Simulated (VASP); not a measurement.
# CsBr: relaxation of cell and atoms with PBEsol

CsBr:

```
CELL_PARAMETERS angstrom
4.24217 0.00000 0.00000
0.00000 4.24217 0.00000
0.00000 0.00000 4.24217
ATOMIC_POSITIONS crystal
Cs 0.00000 0.00000 0.00000
Br 0.50000 0.50000 0.50000
```

```
Program                : VASP 6.6.1
Task                   : relaxation of cell and atoms
Functional             : PBEsol
Potentials or basis    : VASP PAW PBE potentials, release 64 (Cs_sv, Br)
Cutoff                 : 500 eV
k mesh                 : 6 × 6 × 6
Occupations            : gaussian, width 0.01 eV
Spin                   : no spin polarisation
Target pressure        : 25 GPa
Dipole correction      : no
Further INCAR settings : ALGO = Normal; EDIFF = 1e-07; IBRION = 2; EDIFFG = -0.001; NSW = 80; ISIF = 3
```

| Item | Value |
| --- | --- |
| Relaxed volume | 24.03 Å³/atom |
| Relaxed cell | a = 3.636 Å, b = 3.636 Å, c = 3.636 Å, α = 90.00°, β = 90.00°, γ = 90.00° |
| Space group after relaxing (to 0.1 Å) | Pm-3m (No. 221) |
| Energy change on relaxing (the run minimises the enthalpy) | +694.6 meV/atom |
| Ionic steps | 16 |
| Pressure after relaxing | 25.0 GPa |
| Band gap on the k mesh | 3.10 eV |

The path:
| step | energy change (eV) | largest force (eV/Å) | pressure (GPa) | volume (Å³) |
| --- | --- | --- | --- | --- |
| 1 | 0.0000 | 0.0000 | 0.06 | 76.34 |
| 2 | 11.7747 | 0.0000 | 197.02 | 27.72 |
| 3 | 0.9328 | 0.0000 | 17.84 | 51.50 |
| 4 | 1.1848 | 0.0000 | 21.80 | 49.46 |
| 5 | 1.3966 | 0.0000 | 25.11 | 48.01 |
| 6 | 1.3226 | 0.0000 | 23.96 | 48.50 |
| 7 | 1.3266 | 0.0000 | 24.02 | 48.47 |
| 8 | 1.3385 | 0.0000 | 24.21 | 48.39 |
| 9 | 1.3387 | 0.0000 | 24.21 | 48.39 |
| 10 | 1.3394 | 0.0000 | 24.22 | 48.38 |
| 11 | 1.3407 | 0.0000 | 24.24 | 48.38 |
| 12 | 1.3434 | 0.0000 | 24.28 | 48.36 |
| 13 | 1.3489 | 0.0000 | 24.37 | 48.32 |
| 14 | 1.3597 | 0.0000 | 24.54 | 48.25 |
| 15 | 1.3817 | 0.0000 | 24.88 | 48.11 |
| 16 | 1.3892 | 0.0000 | 25.00 | 48.06 |

Final structure:
```
Cs Br
1.0
     3.63574    0.00000    0.00000
     0.00000    3.63574    0.00000
     0.00000    0.00000    3.63574
Cs Br
1 1
Direct
  0.00000 0.00000 0.00000
  0.50000 0.50000 0.50000
```

Levels at points of the mesh, in eV from the valence-band top:
```csv
k point,band 5,band 6,band 7,band 8,band 9,band 10,band 11,band 12
"(0.00, 0.00, 0.00)",-6.50,0.00,0.00,0.00,3.10,3.10,6.94,10.03
"(0.50, 0.00, 0.00)",-5.85,-3.11,-1.28,-1.28,4.91,7.12,9.48,10.58
"(0.50, 0.50, 0.00)",-5.55,-0.75,-0.75,-0.68,4.72,5.12,6.73,6.73
"(0.50, 0.50, 0.50)",-7.61,-3.55,-3.55,-3.55,10.82,10.82,10.82,11.81
```

Wall time 2.4 min on 1 thread of AMD EPYC 7R13 (shared host), peak memory 0.17 GiB.

Caveat: the cell is relaxed towards a set pressure, so the run minimises the enthalpy, not the energy; the volume moved by over 15 % at a fixed basis, so the end points are rough; the PAW data sets were made with another functional, which shifts forces and pressure a little; spin-orbit coupling is left out, which moves the levels of the heavy elements. A k mesh can miss the band edges.
